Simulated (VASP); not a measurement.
Wanted: the native input for a VASP 6.6.1 run.

| Quantity | Value |
| --- | --- |
| Task | single point |
| Functional | r2SCAN |
| Potentials or basis | VASP PAW PBE potentials, release 64 (Fe) |
| Cutoff | 520 eV |
| k mesh | 16 × 16 × 4 |
| Occupations | fermi-dirac, width 0.05 eV |
| Spin | collinear spin, ferrimagnetic start |
| Starting moments | [2.551, 2.551, -2.76, -2.76] μB |
| Dipole correction | no |
| Further INCAR settings | ALGO = Normal; EDIFF = 1e-06; NBANDS = 28 |

The system is Fe.

```
Fe
1.0
     2.50791    0.00000    0.00000
    -1.25395    2.17191    0.00000
     0.00000    0.00000    8.61386
Fe
4
Direct
  0.00000 0.00000 0.00000
  0.00000 0.00000 0.50000
  0.33333 0.66667 0.25000
  0.66667 0.33333 0.75000
```

This isn't the form of Fe at room conditions, which is bcc.

These files were run (other wordings do the same):

POSCAR

```
Fe
1.0
    2.5079050008      0.0000000000      0.0000000000
   -1.2539525004      2.1719094409      0.0000000000
    0.0000000000      0.0000000000      8.6138560906
Fe
4
Direct
    1.0000000000      0.0000000000      0.0000000000
    1.0000000000      1.0000000000      0.5000000000
    0.3333333333      0.6666666667      0.2500000000
    0.6666666667      0.3333333333      0.7500000000
```

INCAR.step1

```
ALGO = Normal ; EDIFF = 1E-4
ENCUT = 520 ; GGA = PE
ISMEAR = -1 ; ISPIN = 2
LASPH = T ; LCHARG = F
LMAXMIX = 4 ; LREAL = F
LWAVE = T ; MAGMOM = 2.551 2.551 -2.76 -2.76
NBANDS = 28 ; NELM = 150
PREC = Accurate ; SIGMA = 0.05
```

INCAR.step2

```
ALGO = Normal ; EDIFF = 1E-6
ENCUT = 520 ; ISIF = 2
ISMEAR = -1 ; ISPIN = 2
ISTART = 1 ; LASPH = T
LCHARG = F ; LMAXMIX = 4
LMIXTAU = T ; LORBIT = 11
LREAL = F ; LWAVE = F
MAGMOM = 2.551 2.551 -2.76 -2.76 ; METAGGA = R2SCAN
NBANDS = 28 ; NELM = 150
PREC = Accurate ; SIGMA = 0.05
```

KPOINTS

```
k-points
0
Gamma
  16 16 4
```

Potentials or basis: VASP PAW PBE potentials, release 64 (Fe).

Run with:

```sh
$ cat potpaw_PBE.64/Fe/POTCAR > POTCAR
$ cp INCAR.step1 INCAR
$ mpirun -np 1 vasp_std > vasp.out
$ cp INCAR.step2 INCAR
$ mpirun -np 1 vasp_std > vasp.out
```

It gave:

```json
{"Pressure": "-0.1 GPa", "Net moment": "-0.44 μB per cell", "Site moments": "Fe +2.55, -2.76 (each value once) μB", "Valence electrons inside the program's atomic spheres": "Fe 7.22, 7.20 (each value once)"}
```

Caveat: the PAW data sets were made with another functional, which shifts forces and pressure a little.

It took 16 min on 1 thread of Intel(R) Xeon(R) Platinum 8375C CPU @ 2.90GHz (Ice Lake), with other jobs on the host, peak memory 0.3 GiB.
